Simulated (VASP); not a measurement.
# Sr3Zn in VASP: notebook

The runs below take Sr3Zn through single point, with PBE.

All numbers are computed with VASP 6.6.1; they aren't measurements. Logs are shortened: lines on timing, memory, paths and dates and some standing lists are left out, and cuts for length are marked.

## Step 1: The cell of the first run

Symmetry: Pm-3m, No. 221, cubic system. The conventional cell has a = 5.480 Å, b = 5.480 Å, c = 5.480 Å, α = 90.00°, β = 90.00°, γ = 90.00°. Sr (site symmetry 4/mmm) has 8 Sr at 3.87 Å and 4 Zn at 3.87 Å within 5.1 Å. Within 5.1 Å of Zn (site symmetry m-3m) lie 12 Sr at 3.87 Å.

## Step 2: Single point, PBE

INCAR

```
SYSTEM = Sr3Zn
  ALGO = Normal
  EDIFF = 1E-6
  ENCUT = 520
  GGA = PE
  ISIF = 2
  ISMEAR = -1
  LASPH = .TRUE.
  LCHARG = .FALSE.
  LREAL = .FALSE.
  LWAVE = .FALSE.
  NBANDS = 29
  NELM = 80
  PREC = Accurate
  SIGMA = 0.05
```

KPOINTS

```
k-points
0
G
  4 4 4
  0 0 0
```

POSCAR

```
Sr3Zn
1.0
    5.4799420000      0.0000000000      0.0000000000
    0.0000000000      5.4799420000      0.0000000000
    0.0000000000      0.0000000000      5.4799420000
Sr Zn
3 1
Direct
    0.5000000000      0.0000000000      0.5000000000
    0.5000000000      0.5000000000      0.0000000000
    0.0000000000      0.5000000000      0.5000000000
    0.0000000000      0.0000000000      0.0000000000
```

Potentials or basis: VASP PAW PBE potentials, release 64 (Sr_sv, Zn).

Command:

```bash
$ cat potpaw_PBE.64/Sr_sv/POTCAR potpaw_PBE.64/Zn/POTCAR > POTCAR
$ mpirun -np 1 vasp_std > vasp.out
```

OUTCAR:

```text
SYSTEM = Sr3Zn
   EDIFF = 1E-6
   ENCUT = 520
   GGA = PE
   ISIF = 2
   ISMEAR = -1
   LASPH = .TRUE.
   LREAL = .FALSE.
   NELM = 80
   PREC = Accurate

 ion  position               nearest neighbor table
   1  0.500  0.000  0.500-   2 3.87   3 3.87   4 3.87   2 3.87   4 3.87   2 3.87   3 3.87   2 3.87
                             3 3.87   4 3.87   4 3.87   3 3.87
   2  0.500  0.500  0.000-   1 3.87   3 3.87   4 3.87   1 3.87   3 3.87   1 3.87   4 3.87   1 3.87
                             3 3.87   4 3.87   3 3.87   4 3.87
   3  0.000  0.500  0.500-   1 3.87   2 3.87   4 3.87   2 3.87   4 3.87   1 3.87   4 3.87   4 3.87
                             1 3.87   2 3.87   2 3.87   1 3.87
   4  0.000  0.000  0.000-   1 3.87   2 3.87   3 3.87   1 3.87   3 3.87   2 3.87   3 3.87   3 3.87
                             1 3.87   2 3.87   1 3.87   2 3.87

  LATTYP: Found a simple cubic cell.
 ALAT       =     5.4799420000

  Lattice vectors:

 A1 = (   5.4799420000,   0.0000000000,   0.0000000000)
 A2 = (   0.0000000000,   5.4799420000,   0.0000000000)
 A3 = (   0.0000000000,   0.0000000000,   5.4799420000)

Analysis of symmetry for initial positions (statically):
=====================================================================
 Subroutine PRICEL returns:
 Original cell was already a primitive cell.

 Routine SETGRP: Setting up the symmetry group for a
 simple cubic supercell.

 Subroutine GETGRP returns: Found 48 space group operations
 (whereof 48 operations were pure point group operations)
 out of a pool of 48 trial point group operations.

The static configuration has the point symmetry O_h .

Analysis of symmetry for dynamics (positions and initial velocities):
=====================================================================
 Subroutine PRICEL returns:
 Original cell was already a primitive cell.

 Routine SETGRP: Setting up the symmetry group for a
 simple cubic supercell.

 Subroutine GETGRP returns: Found 48 space group operations
 (whereof 48 operations were pure point group operations)
 out of a pool of 48 trial point group operations.

The dynamic configuration has the point symmetry O_h .

 Subroutine INISYM returns: Found 48 space group operations
 (whereof 48 operations are pure point group operations),
 and found     1 'primitive' translations

----------------------------------------------------------------------------------------

                                     Primitive cell

  volume of cell :     164.5614

  direct lattice vectors                    reciprocal lattice vectors
     5.479942000  0.000000000  0.000000000     0.182483683  0.000000000  0.000000000
     0.000000000  5.479942000  0.000000000     0.000000000  0.182483683  0.000000000
     0.000000000  0.000000000  5.479942000     0.000000000  0.000000000  0.182483683

  length of vectors
     5.479942000  5.479942000  5.479942000     0.182483683  0.182483683  0.182483683

  position of ions in fractional coordinates (direct lattice)
     0.500000000  0.000000000  0.500000000
     0.500000000  0.500000000  0.000000000
     0.000000000  0.500000000  0.500000000
     0.000000000  0.000000000  0.000000000

  ion indices of the primitive-cell ions
   primitive index   ion index
                 1           1
                 2           2
                 3           3
                 4           4

----------------------------------------------------------------------------------------

 KPOINTS: k-points

Automatic generation of k-mesh.
 Grid dimensions read from file:
 generate k-points for:    4    4    4

 Generating k-lattice:

  Cartesian coordinates                     Fractional coordinates (reciprocal lattice)
     0.045620921  0.000000000  0.000000000     0.250000000  0.000000000  0.000000000
     0.000000000  0.045620921  0.000000000     0.000000000  0.250000000  0.000000000
     0.000000000  0.000000000  0.045620921     0.000000000  0.000000000  0.250000000

  Length of vectors
     0.045620921  0.045620921  0.045620921

  Shift w.r.t. Gamma in fractional coordinates (k-lattice)
     0.000000000  0.000000000  0.000000000

 Subroutine IBZKPT returns following result:
 ===========================================

 Found     10 irreducible k-points:

 Following reciprocal coordinates:
            Coordinates               Weight
  0.000000  0.000000  0.000000      1.000000
  0.250000  0.000000  0.000000      6.000000
  0.500000  0.000000  0.000000      3.000000
  0.250000  0.250000  0.000000     12.000000
  0.500000  0.250000  0.000000     12.000000
  0.500000  0.500000  0.000000      3.000000
  0.250000  0.250000  0.250000      8.000000
  0.500000  0.250000  0.250000     12.000000
  0.500000  0.500000  0.250000      6.000000
  0.500000  0.500000  0.500000      1.000000
   k-points           NKPTS =     10   k-points in BZ     NKDIM =     10   number of bands    NBANDS=     29
   number of dos      NEDOS =    301   number of ions     NIONS =      4
   total plane-waves  NPLWV =  74088
   dimension x,y,z NGX =    42 NGY =   42 NGZ =   42
   dimension x,y,z NGXF=    84 NGYF=   84 NGZF=   84
   ions per type =               3   1
   NGX,Y,Z   is equivalent  to a cutoff of  12.74, 12.74, 12.74 a.u.
   NGXF,Y,Z  is equivalent  to a cutoff of  25.48, 25.48, 25.48 a.u.
 SYSTEM =  Sr3Zn
   PREC   = accura    normal or accurate (medium, high low for compatibility)
   ISTART =      0    job   : 0-new  1-cont  2-samecut
   ICHARG =      2    charge: 1-file 2-atom 10-const
   ISPIN  =      1    spin polarized calculation?
   LNONCOLLINEAR =      F non collinear calculations
   LSORBIT =      F    spin-orbit coupling
   LASPH  =      T    aspherical Exc in radial PAW
   ENCUT  =  520.0 eV  38.22 Ry    6.18 a.u.  10.19 10.19 10.19*2*pi/ulx,y,z
   NELM   =     80;   NELMIN=  2; NELMDL= -5     # of ELM steps
   EDIFF  = 0.1E-05   stopping-criterion for ELM
   LREAL  =      F    real-space projection
   EDIFFG = 0.1E-04   stopping-criterion for IOM
   NSW    =      0    number of steps for IOM
   IBRION =     -1    ionic relax: 0-MD 1-quasi-New 2-CG
   NFREE  =      0    steps in history (QN), initial steepest desc. (CG)
   ISIF   =      2    stress and relaxation
   ISYM   =      2    0-nonsym 1-usesym 2-fastsym
   POTIM  = 0.5000    time-step for ionic-motion
   TEBEG  =    0.0;   TEEND  =   0.0 temperature during run
   PSTRESS=    0.0 pullay stress
   NELECT =      42.0000    total number of electrons
   NUPDOWN=      -1.0000    fix difference up-down
   EMIN   =  10.00;   EMAX   =-10.00  energy-range for DOS
   EFERMI =   0.00;   METHOD = LEGACY
   ISMEAR =    -1;   SIGMA  =   0.05  broadening in eV -4-tet -1-fermi 0-gaus
   EFERMI_NEDOS =   21; number of points for ismear=-14 and -15
   IALGO  =     38    algorithm
   IMIX   =      4    mixing-type and parameters
     AMIX     =   0.40;   BMIX     =  1.00
     AMIX_MAG =   1.60;   BMIX_MAG =  1.00
  volume/ion in A,a.u.               =      41.14       277.63
  Fermi-wavevector in a.u.,A,eV,Ry     =   1.038441  1.962370 14.671984  1.078360
  Thomas-Fermi vector in A             =   2.172926
   LORBIT       =      0    0 simple, 1 ext, 2 COOP (PROOUT), +10 PAW based schemes
   GGA     = PE    functional components
   LHFCALC =     F    Hartree Fock is set to
   AEXX    =    0.0000 exact exchange contribution
   IVDW    =     0    specifies the selected vdW correction
   LEPSILON=     F    determine dielectric tensor
   LRPA    =     F    only Hartree local field effects (RPA)
 non-spin polarized calculation
  energy-cutoff  :      520.00
  volume of cell :      164.56
 maximum number of plane-waves:      4468
 NGX is ok and might be reduce to    42
   NGX = 21   NGY = 21   NGZ = 21

 number of electron      41.9999978 magnetization

 Free energy of the ion-electron system (eV)
  ---------------------------------------------------
  ext. energy  EPLUGINS =         0.00000000
  ---------------------------------------------------
  free energy    TOTEN  =        -5.73947259 eV

  energy without entropy =       -5.68806151  energy(sigma->0) =       -5.71376705

 E-fermi :   1.8735     XC(G=0):  -8.0576

 val. band max:        1.8657392042   @ k =   0.5000   0.2500   0.2500
 cond. band min:       1.9018750830   @ k =   0.5000   0.5000   0.2500
 fundamental gap:      0.0361358788
 Fermi energy:         1.8734643998

 k-point     1 :       0.0000    0.0000    0.0000
  band No.  band energies     occupation
      1     -34.5402      2.00000
      2     -34.4899      2.00000
      3     -34.4899      2.00000
      4     -16.6957      2.00000
      5     -16.6957      2.00000
      6     -16.6957      2.00000
[... 21 lines left out ...]
     28       4.4906      0.00000
     29       5.5459      0.00000

 k-point     2 :       0.2500    0.0000    0.0000
  band No.  band energies     occupation
      1     -34.5338      2.00000
      2     -34.4963      2.00000
      3     -34.4899      2.00000
      4     -16.6690      2.00000
      5     -16.6690      2.00000
      6     -16.6531      2.00000
[... 21 lines left out ...]
     28       4.4233      0.00000
     29       5.0914      0.00000

 k-point     3 :       0.5000    0.0000    0.0000
  band No.  band energies     occupation
      1     -34.5234      2.00000
      2     -34.5066      2.00000
      3     -34.4898      2.00000
      4     -16.6327      2.00000
      5     -16.6327      2.00000
      6     -16.5593      2.00000
[... 21 lines left out ...]
     28       4.3154      0.00000
     29       4.6340      0.00000

 k-point     4 :       0.2500    0.2500    0.0000
  band No.  band energies     occupation
      1     -34.5281      2.00000
      2     -34.4982      2.00000
      3     -34.4935      2.00000
      4     -16.6855      2.00000
      5     -16.6407      2.00000
      6     -16.5931      2.00000
[... 21 lines left out ...]
     28       4.7052      0.00000
     29       4.8844      0.00000

 k-point     5 :       0.5000    0.2500    0.0000
  band No.  band energies     occupation
      1     -34.5184      2.00000
      2     -34.5066      2.00000
      3     -34.4947      2.00000
      4     -16.6521      2.00000
      5     -16.6301      2.00000
      6     -16.5992      2.00000
[... 21 lines left out ...]
     28       4.3118      0.00000
     29       4.4672      0.00000

 k-point     6 :       0.5000    0.5000    0.0000
  band No.  band energies     occupation
      1     -34.5065      2.00000
      2     -34.5065      2.00000
      3     -34.5065      2.00000
      4     -16.6706      2.00000
      5     -16.6680      2.00000
      6     -16.5273      2.00000
[... 21 lines left out ...]
     28       4.3388      0.00000
     29       4.9516      0.00000

 k-point     7 :       0.2500    0.2500    0.2500
  band No.  band energies     occupation
      1     -34.5233      2.00000
      2     -34.4982      2.00000
      3     -34.4982      2.00000
      4     -16.7220      2.00000
      5     -16.6065      2.00000
      6     -16.6065      2.00000
[... 21 lines left out ...]
     28       4.7230      0.00000
     29       5.4014      0.00000

 k-point     8 :       0.5000    0.2500    0.2500
  band No.  band energies     occupation
      1     -34.5149      2.00000
      2     -34.5065      2.00000
      3     -34.4981      2.00000
      4     -16.7220      2.00000
      5     -16.6354      2.00000
      6     -16.6193      2.00000
[... 21 lines left out ...]
     28       4.8239      0.00000
     29       5.0719      0.00000

 k-point     9 :       0.5000    0.5000    0.2500
  band No.  band energies     occupation
      1     -34.5065      2.00000
      2     -34.5065      2.00000
      3     -34.5065      2.00000
      4     -16.7552      2.00000
      5     -16.6699      2.00000
      6     -16.6264      2.00000
[... 21 lines left out ...]
     28       4.6501      0.00000
     29       4.8510      0.00000

 k-point    10 :       0.5000    0.5000    0.5000
  band No.  band energies     occupation
      1     -34.5064      2.00000
      2     -34.5064      2.00000
      3     -34.5064      2.00000
      4     -16.8097      2.00000
      5     -16.6691      2.00000
      6     -16.6691      2.00000
[... 21 lines left out ...]
     28       4.3475      0.00000
     29       5.1436      0.00000

------------------------ aborting loop because EDIFF is reached ----------------------------------------

  FORCE on cell =-STRESS in cart. coord.  units (eV):
  Direction    XX          YY          ZZ          XY          YZ          ZX
  --------------------------------------------------------------------------------------
  -------------------------------------------------------------------------------------
  Total       -0.0118475     -0.0118475     -0.0118475     -0.0000000     -0.0000000      0.0000000
  in kB       -0.1153475     -0.1153475     -0.1153475     -0.0000000     -0.0000000      0.0000000
  external PRESSURE =      -0.1153475 kB  Pullay stress =       0.0000000 kB

 VOLUME and BASIS-vectors are now :
 -----------------------------------------------------------------------------
  energy-cutoff  :      520.00
  volume of cell :      164.56
      direct lattice vectors                 reciprocal lattice vectors
     5.479942000  0.000000000  0.000000000     0.182483683  0.000000000  0.000000000
     0.000000000  5.479942000  0.000000000     0.000000000  0.182483683  0.000000000
     0.000000000  0.000000000  5.479942000     0.000000000  0.000000000  0.182483683

 POSITION                                       TOTAL-FORCE (eV/Angst)
 -----------------------------------------------------------------------------------
      2.73997      0.00000      2.73997         0.000000      0.000000      0.000000
      2.73997      2.73997      0.00000         0.000000      0.000000      0.000000
      0.00000      2.73997      2.73997         0.000000      0.000000      0.000000
      0.00000      0.00000      0.00000         0.000000      0.000000      0.000000
 -----------------------------------------------------------------------------------
    total drift:                                0.000000     -0.000000     -0.000000

  FREE ENERGIE OF THE ION-ELECTRON SYSTEM (eV)
  ---------------------------------------------------
  free  energy   TOTEN  =        -5.7394725887 eV

  energy  without entropy=       -5.6880615055  energy(sigma->0) =       -5.71376705
```

It took 69 s on 1 thread of Intel Xeon Platinum 8259CL at 2.50GHz (Skylake/Cascade Lake), shared host; peak memory 0.26 GiB.

Results:

```yaml
Free_energy: -5.7395 eV
Pressure: 0.0 GPa
Band_gap_on_the_k_mesh: zero (band 21 reaches 2.30 eV, above the bottom of band 22 at 1.78 eV)
```

## Step 3: Single point, PBE

INCAR

```
SYSTEM = Sr3Zn
PREC = Accurate
ENCUT = 520
EDIFF = 1E-6
ISMEAR = -1
SIGMA = 0.05
LREAL = .FALSE.
LASPH = .TRUE.
NELM = 60
ALGO = Normal
ISIF = 2
LWAVE = .FALSE.
LCHARG = .FALSE.
GGA = PE
NBANDS = 29
```

KPOINTS

```
Automatic mesh
0
G
  4 4 4
  0 0 0
```

POSCAR, as its differences from that of step 2:

```diff
@@ -8,3 +8,3 @@
 Direct
-    0.5000000000      0.0000000000      0.5000000000
+    0.4817516317      0.0000000000      0.5000000000
     0.5000000000      0.5000000000      0.0000000000
```

Potentials or basis: VASP PAW PBE potentials, release 64 (Sr_sv, Zn).

Command:

```bash
$ cat potpaw_PBE.64/Sr_sv/POTCAR potpaw_PBE.64/Zn/POTCAR > POTCAR
$ mpirun -np 1 vasp_std > vasp.out
```

It took 2.1 min on 1 thread of Intel Xeon Platinum 8259CL at 2.50GHz (Skylake/Cascade Lake), shared host; peak memory 0.32 GiB.

The run converged. Its results:

```yaml
Free_energy: -5.7328 eV
Pressure: 0.0 GPa
Largest_force: 0.180 eV/Å
Band_gap_on_the_k_mesh: zero (band 21 reaches 2.30 eV, above the bottom of band 22 at 1.78 eV)
```

Forces in eV/Å, atoms in the order of the input:
```
Sr   0.132  0.000  0.000
Sr   0.035  0.000  0.000
Sr  -0.180  0.000  0.000
Zn   0.012  0.000  0.000
```

Levels at points of the mesh, in eV from the Fermi level:
| k point | band 19 | band 20 | band 21 | band 22 | band 23 | band 24 |
| --- | --- | --- | --- | --- | --- | --- |
| (0.00, 0.00, 0.00) | -1.74 | 0.08 | 0.09 | 0.73 | 0.73 | 0.74 |
| (0.50, 0.00, 0.00) | -2.57 | -0.33 | 0.24 | 0.25 | 1.10 | 1.17 |
| (0.00, 0.50, 0.00) | -2.57 | -0.34 | 0.23 | 0.24 | 1.08 | 1.18 |
| (0.00, 0.00, 0.50) | -2.57 | -0.33 | 0.24 | 0.25 | 1.10 | 1.17 |
| (0.50, 0.50, 0.00) | -1.49 | -1.49 | -0.82 | 0.18 | 1.07 | 1.28 |
| (0.00, 0.50, 0.50) | -1.49 | -1.49 | -0.82 | 0.18 | 1.08 | 1.27 |
| (0.50, 0.00, 0.50) | -1.49 | -1.49 | -0.82 | 0.17 | 1.08 | 1.26 |
| (0.50, 0.50, 0.50) | -0.65 | -0.64 | -0.64 | -0.09 | -0.09 | -0.09 |

## Step 4: Single point, PBE

INCAR

```
ALGO     = Normal         # electronic algorithm
EDIFF    = 1E-6           # SCF threshold, eV
ENCUT    = 520            # plane-wave cutoff, eV
GGA      = PE             # functional
ISIF     = 2              # what is computed and relaxed
ISMEAR   = -1             # smearing method
LASPH    = True           # aspherical terms in the spheres
LCHARG   = False          # write CHGCAR
LREAL    = False          # projectors in reciprocal space
LWAVE    = False          # write WAVECAR
NBANDS   = 29             # bands
NELM     = 80             # most SCF steps
PREC     = Accurate       # precision mode
SIGMA    = 0.05           # smearing width, eV
```

KPOINTS

```
k-points
0
Gamma
  4 4 4
```

POSCAR, as its differences from that of step 3:

```diff
@@ -8,3 +8,3 @@
 Direct
-    0.4817516317      0.0000000000      0.5000000000
+    0.4908758158      0.0000000000      0.5000000000
     0.5000000000      0.5000000000      0.0000000000
```

Command:

```bash
$ cat potpaw_PBE.64/Sr_sv/POTCAR potpaw_PBE.64/Zn/POTCAR > POTCAR
$ mpirun -np 1 vasp_std > vasp.out
```

Wall time 2.3 min (1 thread of Intel Xeon Platinum 8259CL at 2.50GHz (Skylake/Cascade Lake), shared host); peak memory 0.32 GiB.

It converged, with:

```yaml
Free_energy: -5.7378 eV
Pressure: 0.0 GPa
Largest_force: 0.090 eV/Å
Band_gap_on_the_k_mesh: zero (band 21 reaches 2.30 eV, above the bottom of band 22 at 1.78 eV)
```

Forces in eV/Å, atoms in the order of the input:
```
Sr   0.066  0.000  0.000
Sr   0.018  0.000  0.000
Sr  -0.090  0.000  0.000
Zn   0.006  0.000  0.000
```

Levels at points of the mesh, in eV from the Fermi level:
| k point | band 18 | band 19 | band 20 | band 21 | band 22 | band 23 | band 24 | band 25 |
| --- | --- | --- | --- | --- | --- | --- | --- | --- |
| (0.00, 0.00, 0.00) | -4.78 | -1.74 | 0.08 | 0.09 | 0.73 | 0.73 | 0.73 | 1.04 |
| (0.50, 0.00, 0.00) | -3.91 | -2.57 | -0.33 | 0.24 | 0.24 | 1.10 | 1.17 | 1.53 |
| (0.00, 0.50, 0.00) | -3.91 | -2.57 | -0.33 | 0.24 | 0.24 | 1.09 | 1.17 | 1.53 |
| (0.00, 0.00, 0.50) | -3.91 | -2.57 | -0.33 | 0.24 | 0.24 | 1.10 | 1.17 | 1.53 |
| (0.50, 0.50, 0.00) | -3.49 | -1.49 | -1.49 | -0.82 | 0.18 | 1.07 | 1.27 | 1.28 |
| (0.00, 0.50, 0.50) | -3.49 | -1.49 | -1.49 | -0.82 | 0.18 | 1.08 | 1.27 | 1.27 |
| (0.50, 0.00, 0.50) | -3.49 | -1.49 | -1.49 | -0.82 | 0.18 | 1.08 | 1.27 | 1.27 |
| (0.50, 0.50, 0.50) | -3.55 | -0.65 | -0.64 | -0.64 | -0.09 | -0.09 | -0.09 | 0.68 |

(Continued in part 2 of 2.)
